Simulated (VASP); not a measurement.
# Ra2BrN (R-3m) in VASP: further runs, part 2 of 2

VASP 6.6.1. Earlier steps stand in the parts before.

### Step 3. Single point, PBEsol

This run uses another cell than the first one, of 30.88 Å³/atom.

INCAR

```
ALGO     = Normal         # electronic algorithm
EDIFF    = 1E-6           # SCF threshold, eV
ENCUT    = 520            # plane-wave cutoff, eV
GGA      = PS             # functional
ISIF     = 2              # what is computed and relaxed
ISMEAR   = 0              # smearing method
LASPH    = T              # aspherical terms in the spheres
LCHARG   = T              # write CHGCAR
LELF     = T              # ELF
LREAL    = F              # projectors in reciprocal space
LVHAR    = T            
LWAVE    = F              # write WAVECAR
NBANDS   = 24             # bands
NELM     = 100            # most SCF steps
PREC     = Accurate       # precision mode
SIGMA    = 0.05           # smearing width, eV
```

KPOINTS

```
k-points
0
Gamma
  8 8 8
```

POSCAR

```
Ra2BrN
1.0
    2.0964718179      1.2103985684      8.1139989167
   -2.0964718179      1.2103985684      8.1139989167
    0.0000000000     -2.4207971368      8.1139989167
Ra Br N
2 1 1
Direct
    0.2288754698      0.2288754698      0.2288754698
    0.7711245302      0.7711245302      0.7711245302
    0.0000000000      0.0000000000      0.0000000000
    0.5000000000      0.5000000000      0.5000000000
```

Potentials or basis: VASP PAW PBE potentials, release 64 (Ra_sv, Br, N).

Run with:

```console
cat potpaw_PBE.64/Ra_sv/POTCAR potpaw_PBE.64/Br/POTCAR potpaw_PBE.64/N/POTCAR > POTCAR
mpirun -np 1 vasp_std > vasp.out
```

OUTCAR:

```text
EDIFF = 1E-6
   ENCUT = 520
   GGA = PS
   ISIF = 2
   ISMEAR = 0
   LASPH = T
   LREAL = F
   NELM = 100
   PREC = Accurate

 ion  position               nearest neighbor table
   1  0.229  0.229  0.229-
   2  0.771  0.771  0.771-
   3  0.000  0.000  0.000-
   4  0.500  0.500  0.500-

  LATTYP: Found a trigonal (rhomboedric) cell.
 ALAT       =     8.4674221105
 COS(alpha) =     0.8773957197

  Lattice vectors:

 A1 = (   2.0964718179,   1.2103985684,   8.1139989167)
 A2 = (  -2.0964718179,   1.2103985684,   8.1139989167)
 A3 = (   0.0000000000,  -2.4207971368,   8.1139989167)

Analysis of symmetry for initial positions (statically):
=====================================================================
 Subroutine PRICEL returns:
 Original cell was already a primitive cell.

 Routine SETGRP: Setting up the symmetry group for a
 trigonal (rhombohedral) supercell.

[... 158 lines left out ...]
   NGX = 31   NGY = 31   NGZ = 31

 number of electron      32.0000001 magnetization

 Free energy of the ion-electron system (eV)
  ---------------------------------------------------
  ext. energy  EPLUGINS =         0.00000000
  ---------------------------------------------------
  free energy    TOTEN  =       -17.95695358 eV

  energy without entropy =      -17.95695358  energy(sigma->0) =      -17.95695358

 E-fermi :   4.1738     XC(G=0):  -9.2645

 val. band max:        3.8944979593   @ k =   0.5000   0.5000  -0.0000
 cond. band min:       4.5320778715   @ k =   0.0000   0.0000   0.0000
 fundamental gap:      0.6375799121
 Fermi energy:         4.1737520721

 k-point     1 :       0.0000    0.0000    0.0000
  band No.  band energies     occupation
      1     -25.3094      2.00000
      2     -25.1904      2.00000
      3     -11.9901      2.00000
      4      -8.7160      2.00000
      5      -6.7875      2.00000
      6      -6.7060      2.00000
[... 637 lines left out ...]
     23       8.9537      0.00000
     24       9.1768      0.00000

 [... further k-points ...]
[... 5 lines left out ...]
  --------------------------------------------------------------------------------------
  -------------------------------------------------------------------------------------
  Total        0.0077449      0.0077449      0.0967706      0.0000000      0.0000000      0.0000000
  in kB        0.1004439      0.1004439      1.2550189      0.0000000      0.0000000      0.0000000
  external PRESSURE =       0.4853022 kB  Pullay stress =       0.0000000 kB

 VOLUME and BASIS-vectors are now :
 -----------------------------------------------------------------------------
  energy-cutoff  :      520.00
  volume of cell :      123.54
      direct lattice vectors                 reciprocal lattice vectors
     2.096471818  1.210398568  8.113998917     0.238495932  0.137695691  0.041081264
    -2.096471818  1.210398568  8.113998917    -0.238495932  0.137695691  0.041081264
     0.000000000 -2.420797137  8.113998917     0.000000000 -0.275391381  0.041081264

 POSITION                                       TOTAL-FORCE (eV/Angst)
 -----------------------------------------------------------------------------------
      0.00000      0.00000      5.57129         0.000000     -0.000000      0.006703
      0.00000      0.00000     18.77071         0.000000     -0.000000     -0.006703
      0.00000      0.00000      0.00000         0.000000      0.000000      0.000000
      0.00000      0.00000     12.17100         0.000000      0.000000      0.000000
 -----------------------------------------------------------------------------------
    total drift:                                0.000000      0.000000      0.000000

  FREE ENERGIE OF THE ION-ELECTRON SYSTEM (eV)
  ---------------------------------------------------
  free  energy   TOTEN  =       -17.9569535753 eV

  energy  without entropy=      -17.9569535753  energy(sigma->0) =      -17.95695358
```

OSZICAR:

```text
N       E                     dE             d eps       ncg     rms          rms(c)
DAV:   1     0.277285264634E+03    0.27729E+03   -0.12562E+04  3120   0.115E+03
DAV:   2     0.775642342452E+01   -0.26953E+03   -0.25651E+03  4544   0.289E+02
DAV:   3    -0.218224129692E+02   -0.29579E+02   -0.29038E+02  4216   0.984E+01
DAV:   4    -0.231766047552E+02   -0.13542E+01   -0.13515E+01  5208   0.220E+01
DAV:   5    -0.232036181547E+02   -0.27013E-01   -0.27010E-01  4520   0.259E+00    0.167E+01
DAV:   6    -0.186135162524E+02    0.45901E+01   -0.27067E+01  3912   0.242E+01    0.125E+01
DAV:   7    -0.181213423067E+02    0.49217E+00   -0.26472E+00  4152   0.766E+00    0.166E+01
DAV:   8    -0.185984493824E+02   -0.47711E+00   -0.41455E-01  3768   0.358E+00    0.268E+01
DAV:   9    -0.179535050448E+02    0.64494E+00   -0.17794E+00  3800   0.753E+00    0.533E+00
DAV:  10    -0.179601708273E+02   -0.66658E-02   -0.96348E-02  4320   0.171E+00    0.490E+00
DAV:  11    -0.179587527966E+02    0.14180E-02   -0.50818E-03  4152   0.383E-01    0.419E+00
DAV:  12    -0.179570651589E+02    0.16876E-02   -0.44961E-03  4088   0.366E-01    0.158E+00
DAV:  13    -0.179573338533E+02   -0.26869E-03   -0.81421E-03  4064   0.404E-01    0.954E-01
DAV:  14    -0.179571628349E+02    0.17102E-03   -0.72522E-04  4472   0.150E-01    0.874E-01
DAV:  15    -0.179570729940E+02    0.89841E-04   -0.13903E-04  4152   0.696E-02    0.471E-01
DAV:  16    -0.179569468515E+02    0.12614E-03   -0.75497E-04  4000   0.135E-01    0.701E-02
DAV:  17    -0.179569536916E+02   -0.68400E-05   -0.90048E-05  4448   0.536E-02    0.567E-02
DAV:  18    -0.179569535753E+02    0.11629E-06   -0.27417E-06  4112   0.957E-03
   1 F= -.17956954E+02 E0= -.17956954E+02  d E =-.469667E-17
```

Wall time 12 min (1 thread of Intel Xeon Platinum 8259CL at 2.50GHz (Skylake/Cascade Lake), shared host); peak memory 0.71 GiB.

What came out:

| Quantity | Value |
| --- | --- |
| Free energy | -17.9570 eV |
| Pressure | 0.0 GPa |
| Largest force | 0.007 eV/Å |
| Band gap on the k mesh | 0.64 eV (least direct gap 0.88 eV) |

Forces in eV/Å, atoms in the order of the input:
```
Ra   0.000  0.000  0.007
Ra   0.000  0.000 -0.007
Br   0.000  0.000  0.000
N    0.000  0.000  0.000
```

Caveat: the PAW data sets were made with another functional, which shifts forces and pressure a little; spin-orbit coupling is left out, which moves the levels of the heavy elements. A k mesh can miss the band edges.
